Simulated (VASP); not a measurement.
# Ge2F (P6/mmm) in VASP: relaxation of cell and atoms with PBE

Aim: the relaxation of cell and atoms of Ge2F with PBE.

Program: VASP 6.6.1. These are calculated values, not measurements. Logs are shortened: lines on timing, memory, paths and dates and some standing lists are left out, and cuts for length are marked.

### 1 The cell of the first run

It takes space group P6/mmm (No. 191, hexagonal). The conventional cell has a = 3.537 Å, b = 3.537 Å, c = 3.920 Å, α = 90.00°, β = 90.00°, γ = 120.00°. Within 2.7 Å of Ge (site symmetry -6m2) lie 3 Ge at 2.04 Å. Within 3.7 Å of F (site symmetry 6/mmm) lie 12 Ge at 2.83 Å and 6 F at 3.54 Å.

The cell was generated, and may not be a known phase.

### 2 Relaxation of cell and atoms, PBE

The input, INCAR:

```
SYSTEM = Ge2F
ALGO = Normal
EDIFF = 1E-7
EDIFFG = -0.04
ENCUT = 1350
GGA = PE
GGA_COMPAT = .FALSE.
IBRION = 2
ISIF = 3
ISMEAR = 0
LASPH = .TRUE.
LCHARG = .FALSE.
LREAL = .FALSE.
LWAVE = .FALSE.
NELM = 120
NELMIN = 4
NSW = 90
PREC = Accurate
SIGMA = 0.1
```

The input, KPOINTS:

```
k-points
0
G
  6 6 4
  0 0 0
```

The input, POSCAR:

```
Ge2F
1.0
    3.5373951200      0.0000000000      0.0000000000
   -1.7686975600      3.0634740400      0.0000000000
    0.0000000000      0.0000000000      3.9204250800
Ge F
2 1
Direct
    0.3333333300      0.6666666700      0.5000000000
    0.6666666700      0.3333333300      0.5000000000
    0.0000000000      0.0000000000      0.0000000000
```

Potentials or basis: VASP PAW PBE potentials, release 64 (Ge_d, F_h).

Command:

```sh
$ cat potpaw_PBE.64/Ge_d/POTCAR potpaw_PBE.64/F_h/POTCAR > POTCAR
$ mpirun -np 1 vasp_std > vasp.out
```

OUTCAR:

```text
SYSTEM = Ge2F
   EDIFF = 1E-7
   EDIFFG = -0.04
   ENCUT = 1350
   GGA = PE
   IBRION = 2
   ISIF = 3
   ISMEAR = 0
   LASPH = .TRUE.
   LREAL = .FALSE.
   NELM = 120
   NELMIN = 4
   NSW = 90
   PREC = Accurate

 ion  position               nearest neighbor table
   1  0.333  0.667  0.500-   2 2.04   2 2.04   2 2.04
   2  0.667  0.333  0.500-   1 2.04   1 2.04   1 2.04
   3  0.000  0.000  0.000-

  LATTYP: Found a hexagonal cell.
 ALAT       =     3.5373951200
 C/A-ratio  =     1.1082802308

  Lattice vectors:

 A1 = (   3.5373951200,   0.0000000000,   0.0000000000)
 A2 = (  -1.7686975600,   3.0634740400,   0.0000000000)
 A3 = (   0.0000000000,   0.0000000000,   3.9204250800)

Analysis of symmetry for initial positions (statically):
=====================================================================
 Subroutine PRICEL returns:
 Original cell was already a primitive cell.

 Routine SETGRP: Setting up the symmetry group for a
 hexagonal supercell.

 Subroutine GETGRP returns: Found 24 space group operations
 (whereof 24 operations were pure point group operations)
 out of a pool of 24 trial point group operations.

The static configuration has the point symmetry D_6h.

Analysis of symmetry for dynamics (positions and initial velocities):
=====================================================================
 Subroutine PRICEL returns:
 Original cell was already a primitive cell.

 Routine SETGRP: Setting up the symmetry group for a
 hexagonal supercell.

 Subroutine GETGRP returns: Found 24 space group operations
 (whereof 24 operations were pure point group operations)
 out of a pool of 24 trial point group operations.

The dynamic configuration has the point symmetry D_6h.

 Subroutine INISYM returns: Found 24 space group operations
 (whereof 24 operations are pure point group operations),
 and found     1 'primitive' translations

----------------------------------------------------------------------------------------

                                     Primitive cell

  volume of cell :      42.4845

  direct lattice vectors                    reciprocal lattice vectors
     3.537395120  0.000000000  0.000000000     0.282693894  0.163213395  0.000000000
    -1.768697560  3.063474040  0.000000000     0.000000000  0.326426791  0.000000000
     0.000000000  0.000000000  3.920425080     0.000000000  0.000000000  0.255074381

  length of vectors
     3.537395120  3.537395122  3.920425080     0.326426791  0.326426791  0.255074381

  position of ions in fractional coordinates (direct lattice)
     0.333333330  0.666666670  0.500000000
     0.666666670  0.333333330  0.500000000
     0.000000000  0.000000000  0.000000000

  ion indices of the primitive-cell ions
   primitive index   ion index
                 1           1
                 2           2
                 3           3

----------------------------------------------------------------------------------------

 KPOINTS: k-points

Automatic generation of k-mesh.
 Grid dimensions read from file:
 generate k-points for:    6    6    4

 Generating k-lattice:

  Cartesian coordinates                     Fractional coordinates (reciprocal lattice)
     0.047115649  0.027202233  0.000000000     0.166666667  0.000000000  0.000000000
     0.000000000  0.054404465  0.000000000     0.000000000  0.166666667  0.000000000
     0.000000000  0.000000000  0.063768595     0.000000000  0.000000000  0.250000000

  Length of vectors
     0.054404465  0.054404465  0.063768595

  Shift w.r.t. Gamma in fractional coordinates (k-lattice)
     0.000000000  0.000000000  0.000000000

 Subroutine IBZKPT returns following result:
 ===========================================

 Found     21 irreducible k-points:

 Following reciprocal coordinates:
            Coordinates               Weight
  0.000000  0.000000  0.000000      1.000000
  0.166667  0.000000  0.000000      6.000000
  0.333333  0.000000  0.000000      6.000000
  0.500000  0.000000  0.000000      3.000000
  0.166667  0.166667  0.000000      6.000000
  0.333333  0.166667  0.000000     12.000000
[... 13 lines left out ...]
  0.333333  0.166667  0.500000     12.000000
  0.333333  0.333333  0.500000      2.000000
   k-points           NKPTS =     21   k-points in BZ     NKDIM =     21   number of bands    NBANDS=     21
   number of dos      NEDOS =    301   number of ions     NIONS =      3
   total plane-waves  NPLWV =  84672
   dimension x,y,z NGX =    42 NGY =   42 NGZ =   48
   dimension x,y,z NGXF=    84 NGYF=   84 NGZF=   96
   ions per type =               2   1
   NGX,Y,Z   is equivalent  to a cutoff of  19.74, 19.74, 20.35 a.u.
   NGXF,Y,Z  is equivalent  to a cutoff of  39.48, 39.48, 40.71 a.u.
 SYSTEM =  Ge2F
   PREC   = accura    normal or accurate (medium, high low for compatibility)
   ISTART =      0    job   : 0-new  1-cont  2-samecut
   ICHARG =      2    charge: 1-file 2-atom 10-const
   ISPIN  =      1    spin polarized calculation?
   LNONCOLLINEAR =      F non collinear calculations
   LSORBIT =      F    spin-orbit coupling
   LASPH  =      T    aspherical Exc in radial PAW
   ENCUT  = 1350.0 eV  99.22 Ry    9.96 a.u.  10.60 10.60 11.75*2*pi/ulx,y,z
   NELM   =    120;   NELMIN=  4; NELMDL= -5     # of ELM steps
   EDIFF  = 0.1E-06   stopping-criterion for ELM
   LREAL  =      F    real-space projection
   EDIFFG = -.4E-01   stopping-criterion for IOM
   NSW    =     90    number of steps for IOM
   IBRION =      2    ionic relax: 0-MD 1-quasi-New 2-CG
   NFREE  =      1    steps in history (QN), initial steepest desc. (CG)
   ISIF   =      3    stress and relaxation
   ISYM   =      2    0-nonsym 1-usesym 2-fastsym
   POTIM  = 0.5000    time-step for ionic-motion
   TEBEG  =    0.0;   TEEND  =   0.0 temperature during run
   PSTRESS=    0.0 pullay stress
   NELECT =      35.0000    total number of electrons
   NUPDOWN=      -1.0000    fix difference up-down
   EMIN   =  10.00;   EMAX   =-10.00  energy-range for DOS
   EFERMI =   0.00;   METHOD = LEGACY
   ISMEAR =     0;   SIGMA  =   0.10  broadening in eV -4-tet -1-fermi 0-gaus
   EFERMI_NEDOS =   21; number of points for ismear=-14 and -15
   IALGO  =     38    algorithm
   IMIX   =      4    mixing-type and parameters
     AMIX     =   0.40;   BMIX     =  1.00
     AMIX_MAG =   1.60;   BMIX_MAG =  1.00
  volume/ion in A,a.u.               =      14.16        95.57
  Fermi-wavevector in a.u.,A,eV,Ry     =   1.534690  2.900143 32.045421  2.355272
  Thomas-Fermi vector in A             =   2.641582
   LORBIT       =      0    0 simple, 1 ext, 2 COOP (PROOUT), +10 PAW based schemes
   GGA     = PE    functional components
   LHFCALC =     F    Hartree Fock is set to
   AEXX    =    0.0000 exact exchange contribution
   IVDW    =     0    specifies the selected vdW correction
   LEPSILON=     F    determine dielectric tensor
   LRPA    =     F    only Hartree local field effects (RPA)
 conjugate gradient relaxation of ions
 non-spin polarized calculation
 Gauss-broadening in eV      SIGMA  =   0.10
  energy-cutoff  :     1350.00
  volume of cell :       42.48
 maximum number of plane-waves:      4836
   NGX = 21   NGY = 21   NGZ = 23

--------------------------------------- Ionic step        1  -------------------------------------------

 number of electron      35.0000006 magnetization

 Free energy of the ion-electron system (eV)
  ---------------------------------------------------
  ext. energy  EPLUGINS =         0.00000000
  ---------------------------------------------------
  free energy    TOTEN  =        -8.91341921 eV

  energy without entropy =       -8.90771812  energy(sigma->0) =       -8.91056866

------------------------ aborting loop because EDIFF is reached ----------------------------------------

  FORCE on cell =-STRESS in cart. coord.  units (eV):
  Direction    XX          YY          ZZ          XY          YZ          ZX
  --------------------------------------------------------------------------------------
  -------------------------------------------------------------------------------------
  Total       21.5621463     21.5621464      2.3568491      0.0000000     -0.0000000      0.0000000
  in kB      813.1518146    813.1518162     88.8815093      0.0000000     -0.0000000      0.0000000
  external PRESSURE =     571.7283800 kB  Pullay stress =       0.0000000 kB
[... 92 lines left out ...]
  FREE ENERGIE OF THE ION-ELECTRON SYSTEM (eV)
  ---------------------------------------------------
  free  energy   TOTEN  =       -11.8498697315 eV

  energy  without entropy=      -11.8480569833  energy(sigma->0) =      -11.84896336

 E-fermi :   3.3180     XC(G=0):  -9.7289

 val. band max:        3.2186608206   @ k =   0.3333   0.1667   0.5000
 cond. band min:       3.5703251685   @ k =   0.5000   0.0000   0.5000
 fundamental gap:      0.3516643479
 Fermi energy:         3.3180481642

 k-point     1 :       0.0000    0.0000    0.0000
  band No.  band energies     occupation
      1     -21.8000      2.00000
      2     -21.6987      2.00000
      3     -21.6987      2.00000
      4     -21.6347      2.00000
      5     -21.6347      2.00000
      6     -21.5874      2.00000
[... 478 lines left out ...]
      5     -21.6394      2.00000
      6     -21.6394      2.00000
[... 13 lines left out ...]
     20       8.4730      0.00000
     21       8.4730      0.00000

[... ionic steps 4 to 16 ...]

--------------------------------------- Ionic step       17  -------------------------------------------

 number of electron      34.9999985 magnetization

------------------------ aborting loop because EDIFF is reached ----------------------------------------

  FORCE on cell =-STRESS in cart. coord.  units (eV):
  Direction    XX          YY          ZZ          XY          YZ          ZX
  --------------------------------------------------------------------------------------
  -------------------------------------------------------------------------------------
  Total       -0.1770726     -0.1770726      0.2431898      0.0000000     -0.0000000      0.0000000
  in kB       -6.0045158     -6.0045158      8.2465431      0.0000000     -0.0000000      0.0000000
  external PRESSURE =      -1.2541628 kB  Pullay stress =       0.0000000 kB
[... 59 lines left out ...]
  energy  without entropy=      -12.3237296918  energy(sigma->0) =      -12.32577211

--------------------------------------- Ionic step       19  -------------------------------------------

 number of electron      34.9999996 magnetization

 Free energy of the ion-electron system (eV)
  ---------------------------------------------------
  ext. energy  EPLUGINS =         0.00000000
  ---------------------------------------------------
  free energy    TOTEN  =       -12.32892246 eV

  energy without entropy =      -12.32589007  energy(sigma->0) =      -12.32740626

 E-fermi :   5.1567     XC(G=0): -11.0318

 val. band max:        4.9961166944   @ k =   0.3333   0.0000   0.0000
 cond. band min:       5.1596899099   @ k =   0.3333   0.0000   0.5000
 fundamental gap:      0.1635732156
 Fermi energy:         5.1566741245

 k-point     1 :       0.0000    0.0000    0.0000
  band No.  band energies     occupation
      1     -19.8312      2.00000
      2     -19.7453      2.00000
      3     -19.6626      2.00000
      4     -19.6626      2.00000
      5     -19.5863      2.00000
      6     -19.5863      2.00000
[... 523 lines left out ...]
  FREE ENERGIE OF THE ION-ELECTRON SYSTEM (eV)
  ---------------------------------------------------
  free  energy   TOTEN  =       -12.3289224611 eV

  energy  without entropy=      -12.3258900661  energy(sigma->0) =      -12.32740626

 reached required accuracy - stopping structural energy minimisation
```

Wall time 31 min (1 thread of AMD EPYC 7R43 (Zen 3), shared host); peak memory 0.33 GiB.

What came out:

```yaml
Free_energy: -12.3289 eV
Relaxed_volume: 15.65 Å³/atom
Relaxed_cell: a = 4.595 Å, b = 4.595 Å, c = 2.569 Å, α = 90.00°, β = 90.00°, γ = 120.00°
Space_group_after_relaxing_to_0.1_Å: P6/mmm (No. 191)
Energy_gained_by_relaxing: 1138.5 meV/atom
Ionic_steps: 19
Pressure_after_relaxing: 0.0 GPa
Band_gap_on_the_k_mesh: zero (an odd number of electrons rules out a gap without spin polarisation)
```

The path:
| step | energy change (eV) | largest force (eV/Å) | pressure (GPa) | volume (Å³) |
| --- | --- | --- | --- | --- |
| 1 | 0.0000 | 0.0000 | 57.17 | 42.48 |
| 2 | -1.9811 | 0.0000 | -9.94 | 79.97 |
| 3 | -2.9365 | 0.0000 | -1.76 | 60.16 |
| 4 | -2.9362 | 0.0000 | -2.17 | 60.54 |
| 5 | -3.0172 | 0.0000 | -2.08 | 58.86 |
| 6 | -3.1755 | 0.0000 | -1.06 | 53.63 |
| 7 | -3.2454 | 0.0000 | 9.87 | 42.27 |
| 8 | -3.2510 | 0.0000 | 0.96 | 48.95 |
| 9 | -3.2463 | 0.0000 | 2.46 | 47.13 |
| 10 | -3.3059 | 0.0000 | -2.91 | 49.35 |
| 11 | -3.3061 | 0.0000 | -2.70 | 49.24 |
| 12 | -3.3190 | 0.0000 | -3.38 | 49.24 |
| 13 | -3.3966 | 0.0000 | -2.85 | 48.93 |
| 14 | -3.3910 | 0.0000 | -3.34 | 49.05 |
| 15 | -3.3965 | 0.0000 | -2.99 | 48.97 |
| 16 | -3.4130 | 0.0000 | 0.00 | 47.17 |
| 17 | -3.4130 | 0.0000 | -0.13 | 47.25 |
| 18 | -3.4144 | 0.0000 | -0.08 | 47.16 |
| 19 | -3.4155 | 0.0000 | 0.04 | 46.96 |

Final structure:
```cif
data_structure
_symmetry_space_group_name_H-M 'P 1'
_symmetry_Int_Tables_number 1
_cell_length_a 4.5949
_cell_length_b 4.5949
_cell_length_c 2.5685
_cell_angle_alpha 90.000
_cell_angle_beta 90.000
_cell_angle_gamma 120.000
_cell_volume 46.96
loop_
_atom_site_label
_atom_site_type_symbol
_atom_site_fract_x
_atom_site_fract_y
_atom_site_fract_z
_atom_site_occupancy
Ge1 Ge 0.33333 0.66667 0.50000 1
Ge2 Ge 0.66667 0.33333 0.50000 1
F1 F 0.00000 0.00000 0.00000 1
```

Caveat: the k points lie up to 0.61 Å⁻¹ apart in the final cell, too coarse for converged energies and pressures of a metal; a cell axis changed by over 15 % at a fixed basis, so the end point is rough; an odd number of electrons without spin polarisation forces a metal; a magnetic or distorted state may lie lower.

The gap in the log of VASP goes by the Fermi energy; the results here count the filled bands.